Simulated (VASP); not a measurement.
# B3Ru (P6_3/mmc) in VASP: further runs

Runs on B3Ru. Level: PBE. Tasks: single point.

All numbers are computed with VASP 6.6.1; they aren't measurements. Logs are shortened: lines on timing, memory, paths and dates and some standing lists are left out, and cuts for length are marked.

## (1) The cell of the first run

Symmetry: P6_3/mmc, No. 194, hexagonal system. The conventional cell has a = 3.673 Å, b = 3.673 Å, c = 6.417 Å, α = 90.00°, β = 90.00°, γ = 120.00°. B (site symmetry -6m2) has 3 Ru at 2.12 Å and 6 B at 2.38 Å within 2.8 Å. Within 2.8 Å of B (site symmetry 3m) lie 4 Ru at 2.14 to 2.38 Å and 7 B at 2.14 to 2.38 Å. Within 2.8 Å of Ru (site symmetry -6m2) lie 11 B at 2.12 to 2.38 Å.

## (2) Single point, PBE

INCAR

```
SYSTEM = B3Ru
  ALGO = Normal
  EDIFF = 1E-6
  ENCUT = 500
  GGA = PE
  GGA_COMPAT = .FALSE.
  ISIF = 2
  ISMEAR = 0
  LASPH = .TRUE.
  LCHARG = .FALSE.
  LREAL = .FALSE.
  LWAVE = .FALSE.
  NBANDS = 33
  NELM = 120
  PREC = Accurate
  SIGMA = 0.1
```

KPOINTS

```
k-points
0
G
  6 6 4
  0 0 0
```

POSCAR

```
B3Ru
1.0
    3.6728730435      0.0000000000      0.0000000000
   -1.8364365217      3.1808013605      0.0000000000
    0.0000000000      0.0000000000      6.4165998980
B Ru
6 2
Direct
    0.0000000000      0.0000000000      0.2500000000
    0.0000000000      0.0000000000      0.7500000000
    0.3333333333      0.6666666667      0.5833000000
    0.6666666667      0.3333333333      0.0833000000
    0.3333333333      0.6666666667      0.9167000000
    0.6666666667      0.3333333333      0.4167000000
    0.3333333333      0.6666666667      0.2500000000
    0.6666666667      0.3333333333      0.7500000000
```

Potentials or basis: VASP PAW PBE potentials, release 64 (B, Ru_pv).

Command:

```bash
$ cat potpaw_PBE.64/B/POTCAR potpaw_PBE.64/Ru_pv/POTCAR > POTCAR
$ mpirun -np 1 vasp_std > vasp.out
```

OUTCAR:

```text
SYSTEM = B3Ru
   EDIFF = 1E-6
   ENCUT = 500
   GGA = PE
   ISIF = 2
   ISMEAR = 0
   LASPH = .TRUE.
   LREAL = .FALSE.
   NELM = 120
   PREC = Accurate

 ion  position               nearest neighbor table
   1  0.000  0.000  0.250-   7 2.12   7 2.12   7 2.12
   2  0.000  0.000  0.750-   8 2.12   8 2.12   8 2.12
   3  0.333  0.667  0.583-   7 2.14   5 2.14   8 2.38   8 2.38   8 2.38
   4  0.667  0.333  0.083-   8 2.14   6 2.14   7 2.38   7 2.38   7 2.38
   5  0.333  0.667  0.917-   7 2.14   3 2.14   8 2.38   8 2.38   8 2.38
   6  0.667  0.333  0.417-   8 2.14   4 2.14   7 2.38   7 2.38   7 2.38
   7  0.333  0.667  0.250-   1 2.12   1 2.12   1 2.12   5 2.14   3 2.14   4 2.38   6 2.38   4 2.38
                             6 2.38   6 2.38   4 2.38
   8  0.667  0.333  0.750-   2 2.12   2 2.12   2 2.12   6 2.14   4 2.14   5 2.38   3 2.38   5 2.38
                             3 2.38   3 2.38   5 2.38

  LATTYP: Found a hexagonal cell.
 ALAT       =     3.6728730435
 C/A-ratio  =     1.7470246921

  Lattice vectors:

 A1 = (   3.6728730435,   0.0000000000,   0.0000000000)
 A2 = (  -1.8364365217,   3.1808013605,   0.0000000000)
 A3 = (   0.0000000000,   0.0000000000,   6.4165998980)

Analysis of symmetry for initial positions (statically):
=====================================================================
 Subroutine PRICEL returns:
 Original cell was already a primitive cell.

 Routine SETGRP: Setting up the symmetry group for a
 hexagonal supercell.

 Subroutine GETGRP returns: Found 24 space group operations
 (whereof 12 operations were pure point group operations)
 out of a pool of 24 trial point group operations.

The static configuration has the point symmetry D_3d.
 The point group associated with its full space group is D_6h.

Analysis of symmetry for dynamics (positions and initial velocities):
=====================================================================
 Subroutine PRICEL returns:
 Original cell was already a primitive cell.

 Routine SETGRP: Setting up the symmetry group for a
 hexagonal supercell.

 Subroutine GETGRP returns: Found 24 space group operations
 (whereof 12 operations were pure point group operations)
 out of a pool of 24 trial point group operations.

The dynamic configuration has the point symmetry D_3d.
 The point group associated with its full space group is D_6h.

 Subroutine INISYM returns: Found 24 space group operations
 (whereof 12 operations are pure point group operations),
 and found     1 'primitive' translations

----------------------------------------------------------------------------------------

                                     Primitive cell

  volume of cell :      74.9631

  direct lattice vectors                    reciprocal lattice vectors
     3.672873044  0.000000000  0.000000000     0.272266421  0.157193092  0.000000000
    -1.836436522  3.180801360  0.000000000     0.000000000  0.314386183  0.000000000
     0.000000000  0.000000000  6.416599898     0.000000000  0.000000000  0.155845777

  length of vectors
     3.672873044  3.672873043  6.416599898     0.314386183  0.314386183  0.155845777

  position of ions in fractional coordinates (direct lattice)
     0.000000000  0.000000000  0.250000000
     0.000000000  0.000000000  0.750000000
     0.333333333  0.666666667  0.583300000
     0.666666667  0.333333333  0.083300000
     0.333333333  0.666666667  0.916700000
     0.666666667  0.333333333  0.416700000
     0.333333333  0.666666667  0.250000000
     0.666666667  0.333333333  0.750000000

  ion indices of the primitive-cell ions
   primitive index   ion index
                 1           1
                 2           2
                 3           3
                 4           4
                 5           5
                 6           6
                 7           7
                 8           8

----------------------------------------------------------------------------------------

 KPOINTS: k-points

Automatic generation of k-mesh.
 Grid dimensions read from file:
 generate k-points for:    6    6    4

 Generating k-lattice:

  Cartesian coordinates                     Fractional coordinates (reciprocal lattice)
     0.045377737  0.026198849  0.000000000     0.166666667  0.000000000  0.000000000
     0.000000000  0.052397697  0.000000000     0.000000000  0.166666667  0.000000000
     0.000000000  0.000000000  0.038961444     0.000000000  0.000000000  0.250000000

  Length of vectors
     0.052397697  0.052397697  0.038961444

  Shift w.r.t. Gamma in fractional coordinates (k-lattice)
     0.000000000  0.000000000  0.000000000

 Subroutine IBZKPT returns following result:
 ===========================================

 Found     21 irreducible k-points:

 Following reciprocal coordinates:
            Coordinates               Weight
  0.000000  0.000000  0.000000      1.000000
  0.166667  0.000000  0.000000      6.000000
  0.333333  0.000000  0.000000      6.000000
  0.500000 -0.000000  0.000000      3.000000
  0.166667  0.166667  0.000000      6.000000
  0.333333  0.166667  0.000000     12.000000
[... 13 lines left out ...]
  0.333333  0.166667  0.500000     12.000000
  0.333333  0.333333  0.500000      2.000000
   k-points           NKPTS =     21   k-points in BZ     NKDIM =     21   number of bands    NBANDS=     33
   number of dos      NEDOS =    301   number of ions     NIONS =      8
   total plane-waves  NPLWV =  37632
   dimension x,y,z NGX =    28 NGY =   28 NGZ =   48
   dimension x,y,z NGXF=    56 NGYF=   56 NGZF=   96
   ions per type =               6   2
   NGX,Y,Z   is equivalent  to a cutoff of  12.67, 12.67, 12.44 a.u.
   NGXF,Y,Z  is equivalent  to a cutoff of  25.35, 25.35, 24.87 a.u.
 SYSTEM =  B3Ru
   PREC   = accura    normal or accurate (medium, high low for compatibility)
   ISTART =      0    job   : 0-new  1-cont  2-samecut
   ICHARG =      2    charge: 1-file 2-atom 10-const
   ISPIN  =      1    spin polarized calculation?
   LNONCOLLINEAR =      F non collinear calculations
   LSORBIT =      F    spin-orbit coupling
   LASPH  =      T    aspherical Exc in radial PAW
   ENCUT  =  500.0 eV  36.75 Ry    6.06 a.u.   6.70  6.70 11.70*2*pi/ulx,y,z
   NELM   =    120;   NELMIN=  2; NELMDL= -5     # of ELM steps
   EDIFF  = 0.1E-05   stopping-criterion for ELM
   LREAL  =      F    real-space projection
   EDIFFG = 0.1E-04   stopping-criterion for IOM
   NSW    =      0    number of steps for IOM
   IBRION =     -1    ionic relax: 0-MD 1-quasi-New 2-CG
   NFREE  =      0    steps in history (QN), initial steepest desc. (CG)
   ISIF   =      2    stress and relaxation
   ISYM   =      2    0-nonsym 1-usesym 2-fastsym
   POTIM  = 0.5000    time-step for ionic-motion
   TEBEG  =    0.0;   TEEND  =   0.0 temperature during run
   PSTRESS=    0.0 pullay stress
   NELECT =      46.0000    total number of electrons
   NUPDOWN=      -1.0000    fix difference up-down
   EMIN   =  10.00;   EMAX   =-10.00  energy-range for DOS
   EFERMI =   0.00;   METHOD = LEGACY
   ISMEAR =     0;   SIGMA  =   0.10  broadening in eV -4-tet -1-fermi 0-gaus
   EFERMI_NEDOS =   21; number of points for ismear=-14 and -15
   IALGO  =     38    algorithm
   IMIX   =      4    mixing-type and parameters
     AMIX     =   0.40;   BMIX     =  1.00
     AMIX_MAG =   1.60;   BMIX_MAG =  1.00
  volume/ion in A,a.u.               =       9.37        63.23
  Fermi-wavevector in a.u.,A,eV,Ry     =   1.391164  2.628919 26.331858  1.935337
  Thomas-Fermi vector in A             =   2.515029
   LORBIT       =      0    0 simple, 1 ext, 2 COOP (PROOUT), +10 PAW based schemes
   GGA     = PE    functional components
   LHFCALC =     F    Hartree Fock is set to
   AEXX    =    0.0000 exact exchange contribution
   IVDW    =     0    specifies the selected vdW correction
   LEPSILON=     F    determine dielectric tensor
   LRPA    =     F    only Hartree local field effects (RPA)
 non-spin polarized calculation
 Gauss-broadening in eV      SIGMA  =   0.10
  energy-cutoff  :      500.00
  volume of cell :       74.96
 maximum number of plane-waves:      1931
 NGX is ok and might be reduce to    28
   NGX = 13   NGY = 13   NGZ = 23

 number of electron      45.9999997 magnetization

 Free energy of the ion-electron system (eV)
  ---------------------------------------------------
  ext. energy  EPLUGINS =         0.00000000
  ---------------------------------------------------
  free energy    TOTEN  =       -52.62839970 eV

  energy without entropy =      -52.62058127  energy(sigma->0) =      -52.62449049

 E-fermi :   8.7567     XC(G=0): -12.4617

 val. band max:        8.7378147535   @ k =   0.3333   0.1667   0.0000
 cond. band min:       8.8155605234   @ k =   0.1667   0.1667   0.0000
 fundamental gap:      0.0777457698
 Fermi energy:         8.7567186165

 k-point     1 :       0.0000    0.0000    0.0000
  band No.  band energies     occupation
      1     -34.2195      2.00000
      2     -34.1894      2.00000
      3     -34.1623      2.00000
      4     -34.1623      2.00000
      5     -34.1577      2.00000
      6     -34.1577      2.00000
[... 25 lines left out ...]
     32      13.7598      0.00000
     33      13.8996      0.00000

 k-point     2 :       0.1667    0.0000    0.0000
  band No.  band energies     occupation
      1     -34.2166      2.00000
      2     -34.1901      2.00000
      3     -34.1722      2.00000
      4     -34.1679      2.00000
      5     -34.1655      2.00000
      6     -34.1604      2.00000
[... 25 lines left out ...]
     32      13.9862      0.00000
     33      14.1378      0.00000
[... 646 lines left out ...]
     32      14.0663      0.00000
     33      14.8696      0.00000

 k-point    21 :       0.3333    0.3333    0.5000
  band No.  band energies     occupation
      1     -34.2037      2.00000
      2     -34.2037      2.00000
      3     -34.1877      2.00000
      4     -34.1877      2.00000
      5     -34.1867      2.00000
      6     -34.1867      2.00000
[... 25 lines left out ...]
     32      13.7946      0.00000
     33      15.7746      0.00000

------------------------ aborting loop because EDIFF is reached ----------------------------------------

  FORCE on cell =-STRESS in cart. coord.  units (eV):
  Direction    XX          YY          ZZ          XY          YZ          ZX
  --------------------------------------------------------------------------------------
  -------------------------------------------------------------------------------------
  Total      -10.3741065    -10.3741065      6.5327512     -0.0000000      0.0000000      0.0000000
  in kB     -221.7245897   -221.7245897    139.6237434     -0.0000000      0.0000000      0.0000000
  external PRESSURE =    -101.2751453 kB  Pullay stress =       0.0000000 kB

 VOLUME and BASIS-vectors are now :
 -----------------------------------------------------------------------------
  energy-cutoff  :      500.00
  volume of cell :       74.96
      direct lattice vectors                 reciprocal lattice vectors
     3.672873044  0.000000000  0.000000000     0.272266421  0.157193092  0.000000000
    -1.836436522  3.180801360  0.000000000     0.000000000  0.314386183  0.000000000
     0.000000000  0.000000000  6.416599898     0.000000000  0.000000000  0.155845777

 POSITION                                       TOTAL-FORCE (eV/Angst)
 -----------------------------------------------------------------------------------
      0.00000      0.00000      1.60415         0.000000      0.000000      0.000000
      0.00000      0.00000      4.81245        -0.000000      0.000000      0.000000
     -0.00000      2.12053      3.74280         0.000000     -0.000000      1.157744
      1.83644      1.06027      0.53450         0.000000      0.000000      1.157744
     -0.00000      2.12053      5.88210         0.000000     -0.000000     -1.157744
      1.83644      1.06027      2.67380         0.000000      0.000000     -1.157744
     -0.00000      2.12053      1.60415         0.000000      0.000000      0.000000
      1.83644      1.06027      4.81245        -0.000000      0.000000      0.000000
 -----------------------------------------------------------------------------------
    total drift:                               -0.000000      0.000000      0.000000

  FREE ENERGIE OF THE ION-ELECTRON SYSTEM (eV)
  ---------------------------------------------------
  free  energy   TOTEN  =       -52.6283997019 eV

  energy  without entropy=      -52.6205812726  energy(sigma->0) =      -52.62449049
```

It took 62 s on 1 thread of Intel Xeon 8481C, shared host; peak memory 0.2 GiB.

What came out:

| Quantity | Value |
| --- | --- |
| Free energy | -52.6284 eV |
| Pressure | -10.1 GPa |
| Largest force | 1.158 eV/Å |
| Band gap on the k mesh | zero (bands 23 and 24 overlap by 3.06 eV) |

Forces on the atoms (eV/Å):
```
B    0.000  0.000  0.000
B    0.000  0.000  0.000
B    0.000  0.000  1.158
B    0.000  0.000  1.158
B    0.000  0.000 -1.158
B    0.000  0.000 -1.158
Ru   0.000  0.000  0.000
Ru   0.000  0.000  0.000
```

Stress tensor (GPa, compression positive):
```
-22.17   0.00   0.00
  0.00 -22.17   0.00
  0.00   0.00  13.96
```

Levels at points of the mesh, in eV from the Fermi level:
```csv
k point,band 20,band 21,band 22,band 23,band 24,band 25,band 26,band 27
"(0.00, 0.00, 0.00)",-1.14,-0.64,-0.14,0.37,0.37,2.33,2.80,3.32
"(0.50, 0.00, 0.00)",-2.58,-2.47,-2.01,-1.33,-0.23,0.35,3.47,3.93
"(0.00, 0.00, 0.50)",-1.82,-0.35,-0.35,1.61,1.61,1.61,1.61,2.09
"(0.50, 0.00, 0.50)",-2.63,-2.04,-2.04,-1.45,-1.45,1.62,1.62,3.76
```

Caveat: the stress differs along the axes, from -22 to 14 GPa; forces of over 1 eV/Å act on the atoms, so gaps and moduli don't describe the material at rest.

## (3) Single point, PBE

This run uses another cell than the first one, of 7.93 Å³/atom.

INCAR

```
SYSTEM = B3Ru
PREC = Accurate
ENCUT = 500
EDIFF = 1E-6
ISMEAR = 0
SIGMA = 0.1
LREAL = .False.
LASPH = .True.
NELM = 120
ALGO = Normal
ISIF = 2
LWAVE = .False.
LCHARG = .False.
GGA = PE
NBANDS = 33
GGA_COMPAT = .False.
```

KPOINTS

```
Automatic mesh
0
Gamma
  6 6 6
  0 0 0
```

POSCAR

```
B3Ru
1.0
    4.5799157535      0.0000000000      0.0000000000
   -2.2899578768      3.9663233897      0.0000000000
    0.0000000000      0.0000000000      3.4945170586
B Ru
6 2
Direct
    0.8685372910      0.7370745820      0.2500000000
    0.1314627090      0.8685372910      0.7500000000
    0.2629254180      0.1314627090      0.2500000000
    0.1314627090      0.2629254180      0.7500000000
    0.8685372910      0.1314627090      0.2500000000
    0.7370745820      0.8685372910      0.7500000000
    0.3333333333      0.6666666667      0.2500000000
    0.6666666667      0.3333333333      0.7500000000
```

Potentials or basis: VASP PAW PBE potentials, release 64 (B, Ru_pv).

Command:

```bash
$ cat potpaw_PBE.64/B/POTCAR potpaw_PBE.64/Ru_pv/POTCAR > POTCAR
$ mpirun -np 1 vasp_std > vasp.out
```

Wall time 71 s (1 thread of Intel Xeon 8481C, shared host); peak memory 0.21 GiB.

The run converged. Its results:

```yaml
Free_energy: -54.8260 eV
Pressure: 0.1 GPa
Largest_force: 0.009 eV/Å
Band_gap_on_the_k_mesh: zero (bands 23 and 24 overlap by 2.22 eV)
```

Forces on the atoms (eV/Å):
```
B    0.000 -0.009  0.000
B    0.008 -0.005  0.000
B    0.008  0.005  0.000
B    0.000  0.009  0.000
B   -0.008  0.005  0.000
B   -0.008 -0.005  0.000
Ru   0.000  0.000  0.000
Ru   0.000  0.000  0.000
```

Stress tensor (GPa, compression positive):
```
 0.13  0.00  0.00
 0.00  0.13  0.00
 0.00  0.00 -0.03
```

Levels at points of the mesh, in eV from the Fermi level:
```tsv
k point	band 20	band 21	band 22	band 23	band 24	band 25	band 26	band 27
(0.00, 0.00, 0.00)	-3.34	-3.34	-2.03	-0.66	-0.66	1.81	1.81	3.17
(0.50, 0.00, 0.00)	-1.86	-1.34	-1.27	-0.29	0.70	1.10	1.26	1.70
(0.00, 0.00, 0.50)	-1.71	-0.79	-0.79	-0.79	-0.79	3.59	3.59	3.59
(0.50, 0.00, 0.50)	-1.76	-0.65	-0.65	-0.62	-0.62	2.17	2.17	3.11
```

The gap in the log of VASP goes by the Fermi energy; the results here count the filled bands.